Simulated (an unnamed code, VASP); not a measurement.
# SiO2: VASP beside the unnamed code

```xyz
6
Lattice="3.9192 0.0000 0.0000 0.0000 3.9192 0.0000 0.0000 0.0000 2.7999" Properties=species:S:1:pos:R:3 pbc="T T T"
Si    1.9596    1.9596    1.4000
Si    0.0000    0.0000    0.0000
O     2.7216    2.7216    0.0000
O     0.7620    3.1572    1.4000
O     1.1976    1.1976    0.0000
O     3.1572    0.7620    1.4000
```

Alike in both runs: task single point; functional LDA; k mesh 6 × 6 × 10; occupations gaussian, width 0.05 eV; no spin polarisation.

|  | VASP | unnamed code |
| --- | --- | --- |
| version | VASP 6.6.1 | unnamed code |
| potentials or method | VASP PAW LDA potentials, release 64 (Si, O), cutoff 520 eV | scalar-relativistic, plane waves, PAW |
| valence electrons in the cell | 32 | 32 |

VASP gave:

```
gap on the k mesh at the Fermi level (eV)                     : 5.29
least direct gap on the mesh (eV)                             : 5.29
pressure (GPa)                                                : 24.2
traceless stress, the component that is largest in VASP (GPa) : -33.03
rms of the force components (eV/Å)                            : 0.301
```

Estimate the unnamed code's values.

gap on the k mesh at the Fermi level (eV): 5.34; least direct gap on the mesh (eV): 5.34; pressure (GPa): 23.0; traceless stress, the component that is largest in VASP (GPa): -33.15; rms of the force components (eV/Å): 0.308.

LDA's correlation is that of Perdew and Zunger in VASP and of Perdew and Wang (1992) in the unnamed code. Atom by atom the forces differ by 0.007 eV/Å (rms over components).

Cost of the runs:

|  | VASP | unnamed code |
| --- | --- | --- |
| wall time | not given | 5.8 s |
| run on | 1 core | 2 threads |
| processor | Intel Xeon 6975P-C | Arm Neoverse N1 |
| launch command | `mpirun -np 1 vasp_std > vasp.out` | `dft run input.yaml --threads 2 --pin off --max-ram 4096MiB --backend cpu --events-out ev --progress --plain --runs-dir out` |

Each time is that of a single run on a host shared with other jobs, which can slow it. A run may also have computed things that aren't shown. The unnamed code was a development build. These times show the scale of the cost.
